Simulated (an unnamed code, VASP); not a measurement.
CaCoC4N4 in VASP and in the unnamed code

```xyz
10
Lattice="6.2915 0.0000 0.0000 0.0000 6.2915 0.0000 0.0000 0.0000 6.2915" Properties=species:S:1:pos:R:3 pbc="T T T"
Ca    3.1458    3.1458    3.1458
Co    0.0000    0.0000    0.0000
C     1.1137    1.1137    1.1137
C     1.1137    5.1778    5.1778
C     5.1778    1.1137    5.1778
C     5.1778    5.1778    1.1137
N     1.7898    1.7898    1.7898
N     1.7898    4.5017    4.5017
N     4.5017    1.7898    4.5017
N     4.5017    4.5017    1.7898
```

Alike in both runs: functional PBE; k mesh 6 × 6 × 6; occupations gaussian, width 0.02 eV; collinear spin.

The unnamed code relaxed the structure, and its values are those at the end. VASP's run is a single point on that final structure, the one shown.

|  | VASP | unnamed code |
| --- | --- | --- |
| version | VASP 6.6.1 | unnamed code |
| potentials or method | VASP PAW PBE potentials, release 64 (Ca_sv, Co, C, N) | scalar-relativistic, plane waves, PAW |
| plane-wave cutoff (eV) | 520 | 420 |
| valence electrons in the cell | 55 | 63 |

```csv
,VASP,unnamed code,unnamed code less VASP
gap on the k mesh at the Fermi level (eV),1.58,1.58,-0.005
least direct gap on the mesh (eV),1.59,1.59,-0.005
pressure (GPa),0.4,0.0,-0.37
rms of the force components (eV/Å),0.179,0.008,-0.1711
net moment per atom (μB),0.30,0.30,0.000
size of the moment on the site where the two differ most (μB),2.21,1.98,-0.225
```

Site moments also hang on the region over which each program counts them. One of these differences is far larger than is usual between the two programs; its cause wasn't traced. The functional is the same, so the differences come from potentials, cutoffs and numerics. VASP's potentials hold 55 valence electrons a cell and the unnamed code's 63, so a difference there can come from the potentials and not from the codes.

Noted on VASP's run: the standard files for N, O and F lose accuracy on very short bonds.

Cost of the runs:

- unnamed code: 5.7 min of wall time on 1 thread of an Intel Xeon Platinum 8175M (Skylake/Cascade Lake), started by `dft run input.yaml --threads 1 --pin off --max-ram 2560MiB --backend cpu --events-out ev --progress --plain --runs-dir out`.

Each time is that of a single run on a host shared with other jobs, which can slow it. The unnamed code's time covers its whole relaxation, of 4 steps. The unnamed code was a development build. These times show the scale of the cost.
